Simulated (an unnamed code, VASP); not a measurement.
One calculation of YPt4, two programs

```xyz
5
Lattice="2.5978 0.0000 0.0000 -1.2989 2.2498 0.0000 0.0000 0.0000 10.3069" Properties=species:S:1:pos:R:3 pbc="T T T"
Y     0.0000    0.0000    5.1535
Pt    0.0000    1.4998    7.5039
Pt    1.2989    0.7499    9.3726
Pt    0.0000    1.4998    0.9343
Pt    1.2989    0.7499    2.8030
```

Alike in both runs: task relaxation of cell and atoms; functional PBE; k mesh 6 × 6 × 2; occupations gaussian, width 0.1 eV; no spin polarisation.

|  | VASP | unnamed code |
| --- | --- | --- |
| version | VASP 6.6.1 | unnamed code |
| potentials or method | VASP PAW PBE potentials, release 64 (Y_sv, Pt) | scalar-relativistic, plane waves, PAW |
| plane-wave cutoff (eV) | 600 | 420 |
| valence electrons in the cell | 51 | 83 |

```tsv
	VASP	unnamed code	unnamed code less VASP
gap on the k mesh at the Fermi level, each at its own relaxed structure (eV)	none	none	-
relaxed volume (Å³/atom)	17.28	17.31	+0.033
relaxed length of the cell vector where the two differ most in proportion (Å)	11.864	11.907	+0.0438
```

A gap of «none» marks a metal or a gap that the smearing closes. VASP's potentials hold 51 valence electrons a cell and the unnamed code's 83, so a difference there can come from the potentials and not from the codes.

The k mesh is coarse, so the values compare programs but aren't converged. Spin-orbit coupling is off throughout. Noted on VASP's run: the volume moved by over 15 %.

Cost of the runs:

|  | VASP | unnamed code |
| --- | --- | --- |
| wall time | not given | 31 s |
| run on | 1 core | 1 thread |
| processor | Intel Xeon 6975P-C (Granite Rapids) | Arm Neoverse V2 |
| launch command | `mpirun -np 1 vasp_std > vasp.out` | `dft run input.yaml --threads 1 --pin off --max-ram 2560MiB --backend cpu --events-out ev --progress --plain --runs-dir out` |

Each run was timed once on a host shared with other jobs, which can slow it. The unnamed code's time covers its whole relaxation, of 11 steps. The unnamed code was a development build.
